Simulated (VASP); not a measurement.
# SnO (P1) in VASP: single point with PBE

Aim: the single point of SnO with PBE.

Everything below comes from runs of VASP 6.6.1. Logs are shortened: lines on timing, memory, paths and dates and some standing lists are left out, and cuts for length are marked.

## Step 1: The cell of the first run

The typed cell holds 16 atoms: a = 7.660 Å, b = 7.660 Å, c = 7.660 Å, α = 60.00°, β = 60.00°, γ = 60.00°.

## Step 2: Single point, PBE

INCAR

```
PREC = Accurate ; ENCUT = 520
EDIFF = 1E-6 ; ISMEAR = -1
SIGMA = 0.026 ; LREAL = Auto
LASPH = T ; NELM = 60
ALGO = Normal ; ISIF = 2
LWAVE = F ; LCHARG = F
GGA = PE ; NBANDS = 94
```

KPOINTS

```
regular mesh
0
Gamma
  2 2 2
```

POSCAR

```
SnO
1.0
    0.0000000000      5.4164294352      5.4164294352
    5.4164294352      0.0000000000      5.4164294352
    5.4164294352      5.4164294352      0.0000000000
Sn O
8 8
Direct
   -0.0028283393     -0.0027873528      0.0036142814
    0.0040281149     -0.0027968610      0.4996404056
   -0.0004682974      0.4982445599      0.0075650390
    0.0049472628      0.5060733335      0.4933682848
    0.4945581830      0.0015911774     -0.0006106421
    0.4993563624     -0.0005103916      0.4966809837
    0.5041116168      0.4972332848     -0.0032744819
    0.4919665311      0.5062702344      0.5065665551
    0.1176497373      0.1275232158      0.1170591268
    0.1346961146      0.1259314846      0.6210626466
    0.1288481662      0.6334477428      0.1188471128
    0.1196217929      0.6134561596      0.6225660355
    0.6501465665      0.1065153727      0.1470420707
    0.6015821011      0.1270883353      0.6252447374
    0.6253436033      0.6166917782      0.1272331724
    0.6542289607      0.6247276071      0.5946013030
```

Potentials or basis: VASP PAW PBE potentials, release 64 (Sn_d, O).

The run is started by

```
$ cat potpaw_PBE.64/Sn_d/POTCAR potpaw_PBE.64/O/POTCAR > POTCAR
$ mpirun -np 1 vasp_std > vasp.out
```

OUTCAR:

```text
PREC = Accurate
   ENCUT = 520
   EDIFF = 1E-6
   ISMEAR = -1
   LREAL = Auto
   LASPH = T
   NELM = 60
   ISIF = 2
   GGA = PE

 ion  position               nearest neighbor table
   1  0.997  0.997  0.004-  13 2.18  11 2.28   9 2.28  10 2.39   4 3.76
   2  0.004  0.997  0.500-  10 2.38   9 2.39  12 2.40  14 2.52   8 3.75
   3  1.000  0.498  0.008-   9 2.32  15 2.34  11 2.35  12 2.41
   4  0.005  0.506  0.493-  16 2.20  12 2.20  11 2.34  10 2.38   1 3.76
   5  0.495  0.002  0.999-  14 2.34   9 2.36  15 2.41  13 2.56
   6  0.499  0.999  0.497-  13 2.20  14 2.24  10 2.28  16 2.35
   7  0.504  0.497  0.997-  15 2.32  11 2.35  13 2.46  16 2.52
   8  0.492  0.506  0.507-  16 2.32  12 2.33  15 2.37  14 2.38   2 3.75
   9  0.118  0.128  0.117-   1 2.28   3 2.32   5 2.36   2 2.39
  10  0.135  0.126  0.621-   6 2.28   4 2.38   2 2.38   1 2.39
  11  0.129  0.633  0.119-   1 2.28   4 2.34   7 2.35   3 2.35
  12  0.120  0.613  0.623-   4 2.20   8 2.33   2 2.40   3 2.41
  13  0.650  0.107  0.147-   1 2.18   6 2.20   7 2.46   5 2.56
  14  0.602  0.127  0.625-   6 2.24   5 2.34   8 2.38   2 2.52
  15  0.625  0.617  0.127-   7 2.32   3 2.34   8 2.37   5 2.41
  16  0.654  0.625  0.595-   4 2.20   8 2.32   6 2.35   7 2.52

  LATTYP: Found a face centered cubic cell.
 ALAT       =    10.8328588704

  Lattice vectors:

 A1 = (   0.0000000000,   5.4164294352,   5.4164294352)
 A2 = (   5.4164294352,   0.0000000000,   5.4164294352)
 A3 = (   5.4164294352,   5.4164294352,   0.0000000000)

Analysis of symmetry for initial positions (statically):
=====================================================================
 Subroutine PRICEL returns:
 Original cell was already a primitive cell.

 Routine SETGRP: Setting up the symmetry group for a
 face centered cubic supercell.

 Subroutine GETGRP returns: Found  1 space group operations
 (whereof  1 operations were pure point group operations)
 out of a pool of 48 trial point group operations.

The static configuration has the point symmetry C_1 .

Analysis of symmetry for dynamics (positions and initial velocities):
=====================================================================
 Subroutine PRICEL returns:
 Original cell was already a primitive cell.

 Routine SETGRP: Setting up the symmetry group for a
 face centered cubic supercell.

 Subroutine GETGRP returns: Found  1 space group operations
 (whereof  1 operations were pure point group operations)
 out of a pool of 48 trial point group operations.

The dynamic configuration has the point symmetry C_1 .

 Subroutine INISYM returns: Found  1 space group operations
 (whereof  1 operations are pure point group operations),
 and found     1 'primitive' translations

----------------------------------------------------------------------------------------

                                     Primitive cell

  volume of cell :     317.8112

  direct lattice vectors                    reciprocal lattice vectors
     0.000000000  5.416429435  5.416429435    -0.092311735  0.092311735  0.092311735
     5.416429435  0.000000000  5.416429435     0.092311735 -0.092311735  0.092311735
     5.416429435  5.416429435  0.000000000     0.092311735  0.092311735 -0.092311735

  length of vectors
     7.659987967  7.659987967  7.659987967     0.159888616  0.159888616  0.159888616

  position of ions in fractional coordinates (direct lattice)
     0.997171661  0.997212647  0.003614281
     0.004028115  0.997203139  0.499640406
     0.999531703  0.498244560  0.007565039
     0.004947263  0.506073333  0.493368285
     0.494558183  0.001591177  0.999389358
     0.499356362  0.999489608  0.496680984
[... 8 lines left out ...]
     0.625343603  0.616691778  0.127233172
     0.654228961  0.624727607  0.594601303

  ion indices of the primitive-cell ions
   primitive index   ion index
                 1           1
                 2           2
                 3           3
                 4           4
                 5           5
                 6           6
[... 8 lines left out ...]
                15          15
                16          16

----------------------------------------------------------------------------------------

 KPOINTS: regular mesh

Automatic generation of k-mesh.
 Grid dimensions read from file:
 generate k-points for:    2    2    2

 Generating k-lattice:

  Cartesian coordinates                     Fractional coordinates (reciprocal lattice)
    -0.046155868  0.046155868  0.046155868     0.500000000  0.000000000  0.000000000
     0.046155868 -0.046155868  0.046155868     0.000000000  0.500000000  0.000000000
     0.046155868  0.046155868 -0.046155868     0.000000000  0.000000000  0.500000000

  Length of vectors
     0.079944308  0.079944308  0.079944308

  Shift w.r.t. Gamma in fractional coordinates (k-lattice)
     0.000000000  0.000000000  0.000000000

 Subroutine IBZKPT returns following result:
 ===========================================

 Found      8 irreducible k-points:

 Following reciprocal coordinates:
            Coordinates               Weight
  0.000000  0.000000  0.000000      1.000000
  0.500000  0.000000  0.000000      1.000000
  0.000000  0.500000  0.000000      1.000000
  0.000000  0.000000  0.500000      1.000000
  0.500000  0.500000  0.500000      1.000000
  0.500000  0.500000  0.000000      1.000000
  0.000000  0.500000  0.500000      1.000000
  0.500000  0.000000  0.500000      1.000000
   k-points           NKPTS =      8   k-points in BZ     NKDIM =      8   number of bands    NBANDS=     94
   number of dos      NEDOS =    301   number of ions     NIONS =     16
   total plane-waves  NPLWV = 216000
   dimension x,y,z NGX =    60 NGY =   60 NGZ =   60
   dimension x,y,z NGXF=   120 NGYF=  120 NGZF=  120
   ions per type =               8   8
   NGX,Y,Z   is equivalent  to a cutoff of  13.02, 13.02, 13.02 a.u.
   NGXF,Y,Z  is equivalent  to a cutoff of  26.04, 26.04, 26.04 a.u.
 SYSTEM =  unknown system
   PREC   = accura    normal or accurate (medium, high low for compatibility)
   ISTART =      0    job   : 0-new  1-cont  2-samecut
   ICHARG =      2    charge: 1-file 2-atom 10-const
   ISPIN  =      1    spin polarized calculation?
   LNONCOLLINEAR =      F non collinear calculations
   LSORBIT =      F    spin-orbit coupling
   LASPH  =      T    aspherical Exc in radial PAW
   ENCUT  =  520.0 eV  38.22 Ry    6.18 a.u.  14.24 14.24 14.24*2*pi/ulx,y,z
   NELM   =     60;   NELMIN=  2; NELMDL= -5     # of ELM steps
   EDIFF  = 0.1E-05   stopping-criterion for ELM
   LREAL  =      T    real-space projection
   EDIFFG = 0.1E-04   stopping-criterion for IOM
   NSW    =      0    number of steps for IOM
   IBRION =     -1    ionic relax: 0-MD 1-quasi-New 2-CG
   NFREE  =      0    steps in history (QN), initial steepest desc. (CG)
   ISIF   =      2    stress and relaxation
   ISYM   =      2    0-nonsym 1-usesym 2-fastsym
   POTIM  = 0.5000    time-step for ionic-motion
   TEBEG  =    0.0;   TEEND  =   0.0 temperature during run
   PSTRESS=    0.0 pullay stress
   NELECT =     160.0000    total number of electrons
   NUPDOWN=      -1.0000    fix difference up-down
   EMIN   =  10.00;   EMAX   =-10.00  energy-range for DOS
   EFERMI =   0.00;   METHOD = LEGACY
   ISMEAR =    -1;   SIGMA  =   0.03  broadening in eV -4-tet -1-fermi 0-gaus
   EFERMI_NEDOS =   21; number of points for ismear=-14 and -15
   IALGO  =     38    algorithm
   IMIX   =      4    mixing-type and parameters
     AMIX     =   0.40;   BMIX     =  1.00
     AMIX_MAG =   1.60;   BMIX_MAG =  1.00
  volume/ion in A,a.u.               =      19.86       134.04
  Fermi-wavevector in a.u.,A,eV,Ry     =   1.302342  2.461070 23.076772  1.696095
  Thomas-Fermi vector in A             =   2.433416
   LORBIT       =      0    0 simple, 1 ext, 2 COOP (PROOUT), +10 PAW based schemes
   GGA     = PE    functional components
   LHFCALC =     F    Hartree Fock is set to
   AEXX    =    0.0000 exact exchange contribution
   IVDW    =     0    specifies the selected vdW correction
   LEPSILON=     F    determine dielectric tensor
   LRPA    =     F    only Hartree local field effects (RPA)
 non-spin polarized calculation
  energy-cutoff  :      520.00
  volume of cell :      317.81
 maximum number of plane-waves:      8609
 NGX is ok and might be reduce to    60

 number of electron     160.0000006 magnetization

 Free energy of the ion-electron system (eV)
  ---------------------------------------------------
  ext. energy  EPLUGINS =         0.00000000
  ---------------------------------------------------
  free energy    TOTEN  =       -83.84639080 eV

  energy without entropy =      -83.83397253  energy(sigma->0) =      -83.84018167

 E-fermi :   6.2728     XC(G=0):  -9.6679

 val. band max:        6.1027618356   @ k =   0.0000   0.0000   0.0000
 cond. band min:       6.2803035736   @ k =   0.0000   0.5000   0.5000
 fundamental gap:      0.1775417380
 Fermi energy:         6.2727616383

 k-point     1 :       0.0000    0.0000    0.0000
  band No.  band energies     occupation
      1     -15.8994      2.00000
      2     -15.8852      2.00000
      3     -15.8779      2.00000
      4     -15.8317      2.00000
      5     -15.8175      2.00000
      6     -15.7984      2.00000
[... 84 lines left out ...]
     91      10.4979      0.00000
     92      10.5316      0.00000

 k-point     2 :       0.5000    0.0000    0.0000
  band No.  band energies     occupation
      1     -15.8744      2.00000
      2     -15.8554      2.00000
      3     -15.8535      2.00000
      4     -15.8414      2.00000
      5     -15.8157      2.00000
      6     -15.7992      2.00000
[... 559 lines left out ...]
     91       8.9189      0.00000
     92       9.0905      0.00000

 k-point     8 :       0.5000    0.0000    0.5000
  band No.  band energies     occupation
      1     -15.8691      2.00000
      2     -15.8606      2.00000
      3     -15.8332      2.00000
      4     -15.8247      2.00000
      5     -15.8129      2.00000
      6     -15.7978      2.00000
[... 84 lines left out ...]
     91       8.9410      0.00000
     92       9.0934      0.00000
 [bands above 92 left out]

------------------------ aborting loop because EDIFF is reached ----------------------------------------

  FORCE on cell =-STRESS in cart. coord.  units (eV):
  Direction    XX          YY          ZZ          XY          YZ          ZX
  --------------------------------------------------------------------------------------
  -------------------------------------------------------------------------------------
  Total        3.5249773      3.4010218      3.6560900     -0.1036009      0.9735444     -0.4177041
  in kB       17.7704182     17.1455228     18.4313947     -0.5222815      4.9079155     -2.1057655
  external PRESSURE =      17.7824452 kB  Pullay stress =       0.0000000 kB

 VOLUME and BASIS-vectors are now :
 -----------------------------------------------------------------------------
  energy-cutoff  :      520.00
  volume of cell :      317.81
      direct lattice vectors                 reciprocal lattice vectors
     0.000000000  5.416429435  5.416429435    -0.092311735  0.092311735  0.092311735
     5.416429435  0.000000000  5.416429435     0.092311735 -0.092311735  0.092311735
     5.416429435  5.416429435  0.000000000     0.092311735  0.092311735 -0.092311735

 POSITION                                       TOTAL-FORCE (eV/Angst)
 -----------------------------------------------------------------------------------
      5.42091      5.42069     10.80244        -0.325595     -0.034133      0.428396
      8.10755      2.72809      5.42310         0.259411     -0.076029     -0.085177
      2.73968      5.45487      8.11260        -0.105132     -0.238330      0.011865
      5.41341      2.69909      2.76791        -0.522326      0.088234     -0.273023
      5.42174      8.09186      2.68736        -0.074304      0.051029      0.049705
      8.10390      5.39497      8.11839         0.115067      0.236767     -0.206026
[... 8 lines left out ...]
      4.02942      4.07628      6.72740         0.034038     -0.056280     -0.072444
      6.60441      6.76420      6.92738         0.297978     -0.076640      0.123873
 -----------------------------------------------------------------------------------
    total drift:                               -0.016444     -0.011900     -0.001798

  FREE ENERGIE OF THE ION-ELECTRON SYSTEM (eV)
  ---------------------------------------------------
  free  energy   TOTEN  =       -83.8463908036 eV

  energy  without entropy=      -83.8339725294  energy(sigma->0) =      -83.84018167
```

Wall time 4.8 min (1 thread of Intel Xeon 6975P-C (Granite Rapids), shared host); peak memory 0.54 GiB.

What came out:

- Free energy: -83.8464 eV
- Pressure: 1.8 GPa
- Largest force: 0.596 eV/Å
- Band gap on the k mesh: zero (bands 80 and 81 overlap by 0.82 eV)

Forces on the atoms (eV/Å):
```
Sn  -0.326 -0.034  0.428
Sn   0.259 -0.076 -0.085
Sn  -0.105 -0.238  0.012
Sn  -0.522  0.088 -0.273
Sn  -0.074  0.051  0.050
Sn   0.115  0.237 -0.206
Sn  -0.096  0.042  0.071
Sn  -0.358  0.040 -0.016
O   -0.069  0.030  0.052
O    0.005 -0.097 -0.036
O    0.137  0.005  0.023
O    0.401  0.261  0.046
O    0.247 -0.096 -0.110
O    0.052 -0.079 -0.007
O    0.034 -0.056 -0.072
O    0.298 -0.077  0.124
```

Levels at points of the mesh, in eV from the Fermi level:
```
           k point  band 78  band 79  band 80  band 81  band 82  band 83
(0.00, 0.00, 0.00)    -0.92    -0.86    -0.76    -0.70    -0.17     0.02
(0.50, 0.00, 0.00)    -1.02    -0.78    -0.70     0.53     0.78     0.82
(0.00, 0.50, 0.00)    -1.14    -0.74    -0.62     0.60     0.70     0.93
(0.00, 0.00, 0.50)    -0.96    -0.80    -0.71     0.61     0.67     0.87
(0.50, 0.50, 0.50)    -1.11    -0.89    -0.71     0.58     0.70     0.81
(0.50, 0.50, 0.00)    -1.34    -0.31     0.04     1.01     1.03     1.51
(0.00, 0.50, 0.50)    -1.37    -0.30     0.01     1.00     1.08     1.45
(0.50, 0.00, 0.50)    -1.46    -0.35     0.12     0.99     1.01     1.47
```

Caveat: the k points lie up to 0.50 Å⁻¹ apart, too coarse for converged energies and pressures of a metal; the atoms stand as in a frame of molecular dynamics; the structure was generated, so it needn't be the stable form of SnO; spin-orbit coupling is left out, which moves the levels of the heavy elements.

The gap in the log of VASP goes by the Fermi energy; the results here count the filled bands.